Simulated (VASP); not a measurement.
# AlAs in VASP: a series of runs

The runs below take AlAs through single point, with PBE+D3(BJ).

Everything below comes from runs of VASP 6.6.1. Logs are shortened: lines on timing, memory, paths and dates and some standing lists are left out, and cuts for length are marked.

**1. The cell of the first run**

The cell holds a slab with vacuum, 4 atoms: a = 4.038 Å, b = 4.038 Å, c = 18.417 Å, α = 90.00°, β = 90.00°, γ = 120.00°.

**2. Single point, PBE+D3(BJ) (layers slid over each other)**

File INCAR:

```
  PREC = Accurate
  ENCUT = 400
  EDIFF = 1E-6
  ISMEAR = 0
  SIGMA = 0.05
  LREAL = F
  LASPH = T
  NELM = 120
  ALGO = Normal
  ISIF = 2
  LWAVE = F
  LCHARG = F
  LDIPOL = T
  IDIPOL = 3
  DIPOL = 0.5 0.5 0.380
  GGA = PE
  IVDW = 12
  NBANDS = 16
  GGA_COMPAT = F
  NELMDL = -8
```

File KPOINTS:

```
regular mesh
0
Gamma
  9 9 1
```

File POSCAR:

```
AlAs
1.0
    4.0381638309      0.0000000000      0.0000000000
   -2.0190819154      3.4971524622      0.0000000000
    0.0000000000      0.0000000000     18.4172773539
Al As
2 2
Direct
    0.3333333333      0.6666666667      0.2692384212
    0.4444444444      0.5555555556      0.5151292002
    0.6666666667      0.3333333333      0.2443357894
    0.7777777778      0.2222222222      0.4902265684
```

Potentials or basis: VASP PAW PBE potentials, release 64 (Al, As).

On the command line:

```bash
> cat potpaw_PBE.64/Al/POTCAR potpaw_PBE.64/As/POTCAR > POTCAR
> mpirun -np 1 vasp_std > vasp.out
```

OUTCAR:

```text
PREC = Accurate
   ENCUT = 400
   EDIFF = 1E-6
   ISMEAR = 0
   LREAL = F
   LASPH = T
   NELM = 120
   ISIF = 2
   GGA = PE
   IVDW = 12
   NELMDL = -8
 IVDW          = 12

 ion  position               nearest neighbor table
   1  0.333  0.667  0.269-   3 2.38   3 2.38   3 2.38
   2  0.444  0.556  0.515-   4 2.38   4 2.38   4 2.38
   3  0.667  0.333  0.244-   1 2.38   1 2.38   1 2.38
   4  0.778  0.222  0.490-   2 2.38   2 2.38   2 2.38

  LATTYP: Found a hexagonal cell.
 ALAT       =     4.0381638309
 C/A-ratio  =     4.5608048918

  Lattice vectors:

 A1 = (   4.0381638309,   0.0000000000,   0.0000000000)
 A2 = (  -2.0190819154,   3.4971524622,   0.0000000000)
 A3 = (   0.0000000000,   0.0000000000,  18.4172773539)

Analysis of symmetry for initial positions (statically):
=====================================================================
 Subroutine PRICEL returns:
 Original cell was already a primitive cell.

 Routine SETGRP: Setting up the symmetry group for a
 hexagonal supercell.

 Subroutine GETGRP returns: Found  2 space group operations
 (whereof  2 operations were pure point group operations)
 out of a pool of 24 trial point group operations.

The static configuration has the point symmetry C_1h.

Analysis of symmetry for dynamics (positions and initial velocities):
=====================================================================
 Subroutine PRICEL returns:
 Original cell was already a primitive cell.

 Routine SETGRP: Setting up the symmetry group for a
 hexagonal supercell.

 Subroutine GETGRP returns: Found  2 space group operations
 (whereof  2 operations were pure point group operations)
 out of a pool of 24 trial point group operations.

The dynamic configuration has the point symmetry C_1h.

 Subroutine INISYM returns: Found  2 space group operations
 (whereof  2 operations are pure point group operations),
 and found     1 'primitive' translations

----------------------------------------------------------------------------------------

                                     Primitive cell

  volume of cell :     260.0902

  direct lattice vectors                    reciprocal lattice vectors
     4.038163831  0.000000000  0.000000000     0.247637303  0.142973464  0.000000000
    -2.019081915  3.497152462  0.000000000     0.000000000  0.285946927  0.000000000
     0.000000000  0.000000000 18.417277354     0.000000000  0.000000000  0.054296842

  length of vectors
     4.038163831  4.038163831 18.417277354     0.285946927  0.285946927  0.054296842

  position of ions in fractional coordinates (direct lattice)
     0.333333333  0.666666667  0.269238421
     0.444444444  0.555555556  0.515129200
     0.666666667  0.333333333  0.244335789
     0.777777778  0.222222222  0.490226568

  ion indices of the primitive-cell ions
   primitive index   ion index
                 1           1
                 2           2
                 3           3
                 4           4

----------------------------------------------------------------------------------------

 KPOINTS: regular mesh

Automatic generation of k-mesh.
 Grid dimensions read from file:
 generate k-points for:    9    9    1

 Generating k-lattice:

  Cartesian coordinates                     Fractional coordinates (reciprocal lattice)
     0.027515256  0.015885940  0.000000000     0.111111111  0.000000000  0.000000000
     0.000000000  0.031771881  0.000000000     0.000000000  0.111111111  0.000000000
     0.000000000  0.000000000  0.054296842     0.000000000  0.000000000  1.000000000

  Length of vectors
     0.031771881  0.031771881  0.054296842

  Shift w.r.t. Gamma in fractional coordinates (k-lattice)
     0.000000000  0.000000000  0.000000000

 Subroutine IBZKPT returns following result:
 ===========================================

 Found     25 irreducible k-points:

 Following reciprocal coordinates:
            Coordinates               Weight
  0.000000  0.000000  0.000000      1.000000
  0.111111 -0.000000  0.000000      4.000000
 -0.111111  0.111111  0.000000      2.000000
  0.222222 -0.000000  0.000000      4.000000
 -0.222222  0.222222  0.000000      2.000000
  0.333333  0.000000  0.000000      4.000000
[... 16 lines left out ...]
 -0.222222 -0.444444  0.000000      4.000000
  0.444444  0.333333  0.000000      4.000000
   k-points           NKPTS =     25   k-points in BZ     NKDIM =     25   number of bands    NBANDS=     16
   number of dos      NEDOS =    301   number of ions     NIONS =      4
   total plane-waves  NPLWV =  94080
   dimension x,y,z NGX =    28 NGY =   28 NGZ =  120
   dimension x,y,z NGXF=    56 NGYF=   56 NGZF=  240
   ions per type =               2   2
   NGX,Y,Z   is equivalent  to a cutoff of  11.53, 11.53, 10.83 a.u.
   NGXF,Y,Z  is equivalent  to a cutoff of  23.05, 23.05, 21.66 a.u.
 SYSTEM =  unknown system
   PREC   = accura    normal or accurate (medium, high low for compatibility)
   ISTART =      0    job   : 0-new  1-cont  2-samecut
   ICHARG =      2    charge: 1-file 2-atom 10-const
   ISPIN  =      1    spin polarized calculation?
   LNONCOLLINEAR =      F non collinear calculations
   LSORBIT =      F    spin-orbit coupling
   LASPH  =      T    aspherical Exc in radial PAW
   ENCUT  =  400.0 eV  29.40 Ry    5.42 a.u.   6.59  6.59 30.03*2*pi/ulx,y,z
   NELM   =    120;   NELMIN=  2; NELMDL= -8     # of ELM steps
   EDIFF  = 0.1E-05   stopping-criterion for ELM
   LREAL  =      F    real-space projection
   EDIFFG = 0.1E-04   stopping-criterion for IOM
   NSW    =      0    number of steps for IOM
   IBRION =     -1    ionic relax: 0-MD 1-quasi-New 2-CG
   NFREE  =      0    steps in history (QN), initial steepest desc. (CG)
   ISIF   =      2    stress and relaxation
   ISYM   =      2    0-nonsym 1-usesym 2-fastsym
   POTIM  = 0.5000    time-step for ionic-motion
   TEBEG  =    0.0;   TEEND  =   0.0 temperature during run
   PSTRESS=    0.0 pullay stress
   NELECT =      16.0000    total number of electrons
   NUPDOWN=      -1.0000    fix difference up-down
   EMIN   =  10.00;   EMAX   =-10.00  energy-range for DOS
   EFERMI =   0.00;   METHOD = LEGACY
   ISMEAR =     0;   SIGMA  =   0.05  broadening in eV -4-tet -1-fermi 0-gaus
   EFERMI_NEDOS =   21; number of points for ismear=-14 and -15
   IALGO  =     38    algorithm
   IMIX   =      4    mixing-type and parameters
     AMIX     =   0.40;   BMIX     =  1.00
     AMIX_MAG =   1.60;   BMIX_MAG =  1.00
  volume/ion in A,a.u.               =      65.02       438.79
  Fermi-wavevector in a.u.,A,eV,Ry     =   0.646259  1.221253  5.682489  0.417651
  Thomas-Fermi vector in A             =   1.714184
   LORBIT       =      0    0 simple, 1 ext, 2 COOP (PROOUT), +10 PAW based schemes
   GGA     = PE    functional components
   LHFCALC =     F    Hartree Fock is set to
   AEXX    =    0.0000 exact exchange contribution
   IVDW    =    12    specifies the selected vdW correction
   LEPSILON=     F    determine dielectric tensor
   LRPA    =     F    only Hartree local field effects (RPA)
 non-spin polarized calculation
 Gauss-broadening in eV      SIGMA  =   0.05
  energy-cutoff  :      400.00
  volume of cell :      260.09
 maximum number of plane-waves:      4789
   NGX = 13   NGY = 13   NGZ = 61

 number of electron      15.9999999 magnetization

 dipolmoment           0.000000      0.000000     -0.123439 electrons x Angstroem

 Free energy of the ion-electron system (eV)
  ---------------------------------------------------
  ext. energy  EPLUGINS =         0.00000000
  ---------------------------------------------------
  free energy    TOTEN  =       -16.75112746 eV

  energy without entropy =      -16.75112746  energy(sigma->0) =      -16.75112746

 E-fermi :  -1.3797     XC(G=0):  -4.1295

 val. band max:       -1.6252197069   @ k =   0.3333   0.3333   0.0000
 cond. band min:      -0.6924119632   @ k =   0.0000   0.0000   0.0000
 fundamental gap:      0.9328077437
 Fermi energy:        -1.3796587351

 k-point     1 :       0.0000    0.0000    0.0000
  band No.  band energies     occupation
      1     -13.3489      2.00000
      2     -12.5576      2.00000
      3      -4.6960      2.00000
      4      -3.6106      2.00000
      5      -3.0025      2.00000
      6      -2.9982      2.00000
[... 8 lines left out ...]
     15       3.0823      0.00000
     16       3.0885      0.00000

 k-point     2 :       0.1111   -0.0000    0.0000
  band No.  band energies     occupation
      1     -13.2496      2.00000
      2     -12.4585      2.00000
      3      -4.6360      2.00000
      4      -3.9731      2.00000
      5      -3.4911      2.00000
      6      -3.1720      2.00000
[... 8 lines left out ...]
     15       3.0575      0.00000
     16       3.1598      0.00000

 k-point     3 :      -0.1111    0.1111    0.0000
  band No.  band energies     occupation
      1     -13.2497      2.00000
      2     -12.4585      2.00000
      3      -4.6402      2.00000
      4      -3.9597      2.00000
      5      -3.4962      2.00000
      6      -3.1746      2.00000
[... 8 lines left out ...]
     15       3.0447      0.00000
     16       3.1836      0.00000

 k-point     4 :       0.2222   -0.0000    0.0000
  band No.  band energies     occupation
      1     -12.9711      2.00000
      2     -12.1803      2.00000
      3      -5.5010      2.00000
      4      -4.7432      2.00000
      5      -4.0491      2.00000
      6      -3.5393      2.00000
[... 8 lines left out ...]
     15       3.7332      0.00000
     16       3.8433      0.00000

 k-point     5 :      -0.2222    0.2222    0.0000
  band No.  band energies     occupation
      1     -12.9715      2.00000
      2     -12.1804      2.00000
      3      -5.4973      2.00000
      4      -4.7481      2.00000
      5      -4.0389      2.00000
      6      -3.5417      2.00000
[... 8 lines left out ...]
     15       3.7554      0.00000
     16       3.8426      0.00000

 k-point     6 :       0.3333    0.0000    0.0000
  band No.  band energies     occupation
      1     -12.5874      2.00000
      2     -11.7971      2.00000
      3      -6.7270      2.00000
      4      -5.9358      2.00000
      5      -3.8799      2.00000
      6      -3.5705      2.00000
[... 8 lines left out ...]
     15       4.5712      0.00000
     16       5.0586      0.00000
[... 267 lines left out ...]
 k-point    21 :      -0.2222    0.4444    0.0000
  band No.  band energies     occupation
      1     -12.3960      2.00000
      2     -11.6056      2.00000
      3      -6.9176      2.00000
      4      -6.1312      2.00000
      5      -4.8560      2.00000
      6      -4.0658      2.00000
[... 8 lines left out ...]
     15       3.5958      0.00000
     16       3.9457      0.00000

 k-point    22 :       0.3333    0.2222    0.0000
  band No.  band energies     occupation
      1     -12.1388      2.00000
      2     -11.3493      2.00000
      3      -7.3749      2.00000
      4      -6.5804      2.00000
      5      -5.3017      2.00000
      6      -4.5153      2.00000
[... 8 lines left out ...]
     15       4.2426      0.00000
     16       4.9124      0.00000

 k-point    23 :      -0.2222   -0.4444    0.0000
  band No.  band energies     occupation
      1     -12.1391      2.00000
      2     -11.3493      2.00000
      3      -7.3725      2.00000
      4      -6.5807      2.00000
      5      -5.3037      2.00000
      6      -4.5151      2.00000
[... 8 lines left out ...]
     15       4.2042      0.00000
     16       4.8286      0.00000

 k-point    24 :       0.4444    0.3333    0.0000
  band No.  band energies     occupation
      1     -12.1396      2.00000
      2     -11.3494      2.00000
      3      -7.3688      2.00000
      4      -6.5819      2.00000
      5      -5.3058      2.00000
      6      -4.5138      2.00000
[... 8 lines left out ...]
     15       4.3478      0.00000
     16       4.8298      0.00000

 [... further k-points ...]

------------------------ aborting loop because EDIFF is reached ----------------------------------------

 vacuum level on the upper side and lower side of the slab       (xc-potential included)        -0.774         0.753

 Edisp (eV)   -0.67721

 E8    (eV) :    -0.3027

  FORCE on cell =-STRESS in cart. coord.  units (eV):
  Direction    XX          YY          ZZ          XY          YZ          ZX
  --------------------------------------------------------------------------------------
  -------------------------------------------------------------------------------------
  Total       0.00554    -0.03999    -0.28668    -0.03942    -0.08636     0.14958
  in kB       0.03411    -0.24632    -1.76598    -0.24286    -0.53198     0.92142
  external pressure =       -0.66 kB  Pullay stress =        0.00 kB

 VOLUME and BASIS-vectors are now :
 -----------------------------------------------------------------------------
  energy-cutoff  :      400.00
  volume of cell :      260.09
      direct lattice vectors                 reciprocal lattice vectors
     4.038163831  0.000000000  0.000000000     0.247637303  0.142973464  0.000000000
    -2.019081915  3.497152462  0.000000000     0.000000000  0.285946927  0.000000000
     0.000000000  0.000000000 18.417277354     0.000000000  0.000000000  0.054296842

 POSITION                                       TOTAL-FORCE (eV/Angst)
 -----------------------------------------------------------------------------------
     -0.00000      2.33143      4.95864         0.008959     -0.005172      0.061858
      0.67303      1.94286      9.48728        -0.004910      0.002835      0.001737
      2.01908      1.16572      4.50000        -0.041662      0.024054      0.003699
      2.69211      0.77714      9.02864         0.037613     -0.021716     -0.067294
 -----------------------------------------------------------------------------------
    total drift:                                0.000090     -0.000052      0.000086

  FREE ENERGIE OF THE ION-ELECTRON SYSTEM (eV)
  ---------------------------------------------------
  free  energy   TOTEN  =       -17.4283422809 eV

  energy  without entropy=      -17.4283422809  energy(sigma->0) =      -17.42834228

 vacuum level on the upper side and lower side of the slab         2.340         3.922
```

Wall time 2.1 min (1 thread of Intel Xeon (Emerald Rapids), shared host); peak memory 0.32 GiB.

What came out:

```
Free energy                : -17.4283 eV
Largest force              : 0.080 eV/Å
Band gap on the k mesh     : 0.93 eV (least direct gap 1.17 eV)
Dispersion energy per atom : -0.169 eV
```

Forces in eV/Å, atoms in the order of the input:
```
Al   0.009 -0.005  0.062
Al  -0.005  0.003  0.002
As  -0.042  0.024  0.004
As   0.038 -0.022 -0.067
```

Levels at points of the mesh, in eV from the valence-band top:
| k point | band 5 | band 6 | band 7 | band 8 | band 9 | band 10 | band 11 | band 12 |
| --- | --- | --- | --- | --- | --- | --- | --- | --- |
| (0.00, 0.00, 0.00) | -1.38 | -1.37 | -0.59 | -0.59 | 0.93 | 1.84 | 2.92 | 3.93 |

Caveat: the cell differs from its parent crystal (layers slid over each other).

**3. Single point, PBE+D3(BJ) (layers slid over each other)**

File INCAR:

```
SYSTEM = AlAs
PREC = Accurate
ENCUT = 400
EDIFF = 1E-6
ISMEAR = 0
SIGMA = 0.05
LREAL = .FALSE.
LASPH = .TRUE.
NELM = 120
ALGO = Normal
ISIF = 2
LWAVE = .FALSE.
LCHARG = .FALSE.
LDIPOL = .TRUE.
IDIPOL = 3
DIPOL = 0.5 0.5 0.372
GGA = PE
IVDW = 12
NBANDS = 16
GGA_COMPAT = .FALSE.
NELMDL = -8
```

File KPOINTS:

```
Automatic mesh
0
G
  9 9 1
  0 0 0
```

File POSCAR:

```
AlAs
1.0
    4.0381638309      0.0000000000      0.0000000000
   -2.0190819154      3.4971524622      0.0000000000
    0.0000000000      0.0000000000     18.4172773539
Al As
2 2
Direct
    0.3333333333      0.6666666667      0.2692384212
    0.4444444444      0.5555555556      0.4999260845
    0.6666666667      0.3333333333      0.2443357894
    0.7777777778      0.2222222222      0.4750234526
```

Potentials or basis: VASP PAW PBE potentials, release 64 (Al, As).

On the command line:

```bash
> cat potpaw_PBE.64/Al/POTCAR potpaw_PBE.64/As/POTCAR > POTCAR
> mpirun -np 1 vasp_std > vasp.out
```

Run time: 2.6 min. Hardware: 1 thread of Intel Xeon 8481C, shared host; peak memory 0.32 GiB.

It converged, with:

* Free energy: -17.4421 eV
* Largest force: 0.100 eV/Å
* Band gap on the k mesh: 0.89 eV (least direct gap 1.05 eV)
* Dispersion energy per atom: -0.177 eV

Forces in eV/Å, atoms in the order of the input:
```
Al   0.019 -0.011  0.059
Al  -0.011  0.006  0.028
As  -0.080  0.046 -0.033
As   0.072 -0.042 -0.054
```

Levels at points of the mesh, in eV from the valence-band top:
```tsv
k point	band 5	band 6	band 7	band 8	band 9	band 10	band 11	band 12
(0.00, 0.00, 0.00)	-1.42	-1.41	-0.64	-0.64	0.89	1.83	2.91	3.88
```

Caveat: the cell differs from its parent crystal (layers slid over each other).

**4. Single point, PBE+D3(BJ) (layers slid over each other)**

File INCAR:

```
ALGO = Normal
DIPOL = 0.5 0.5 0.365
EDIFF = 1E-6
ENCUT = 400
GGA = PE
GGA_COMPAT = False
IDIPOL = 3
ISIF = 2
ISMEAR = 0
IVDW = 12
LASPH = True
LCHARG = False
LDIPOL = True
LREAL = False
LWAVE = False
NBANDS = 16
NELM = 120
NELMDL = -8
PREC = Accurate
SIGMA = 0.05
```

File KPOINTS:

```
k-points
0
Gamma
  9 9 1
```

File POSCAR:

```
AlAs
1.0
    4.0381638309      0.0000000000      0.0000000000
   -2.0190819154      3.4971524622      0.0000000000
    0.0000000000      0.0000000000     18.4172773539
Al As
2 2
Direct
    0.3333333333      0.6666666667      0.2692384212
    0.7777777778      0.2222222222      0.4863518739
    0.6666666667      0.3333333333      0.2443357894
    1.1111111111     -0.1111111111      0.4614492421
```

On the command line:

```bash
> cat potpaw_PBE.64/Al/POTCAR potpaw_PBE.64/As/POTCAR > POTCAR
> mpirun -np 1 vasp_std > vasp.out
```

It took 2 min on 1 thread of Intel Xeon 8481C, shared host; peak memory 0.32 GiB.

Results (log left out):

```yaml
Free_energy: -17.5462 eV
Largest_force: 0.175 eV/Å
Band_gap_on_the_k_mesh: 1.14 eV (least direct gap 1.20 eV)
Dispersion_energy_per_atom: -0.185 eV
```

Forces in eV/Å, atoms in the order of the input:
```
Al  -0.050  0.029  0.165
Al  -0.026  0.015 -0.065
As   0.027 -0.015 -0.006
As   0.049 -0.028 -0.094
```

Levels at points of the mesh, in eV from the valence-band top:
```csv
k point,band 4,band 5,band 6,band 7,band 8,band 9,band 10,band 11,band 12,band 13
"(0.00, 0.00, 0.00)",-1.67,-1.25,-1.25,-0.48,-0.47,1.14,1.97,3.09,4.03,4.05
```

Caveat: the cell differs from its parent crystal (layers slid over each other).

(Part 1 of 2 ends here.)
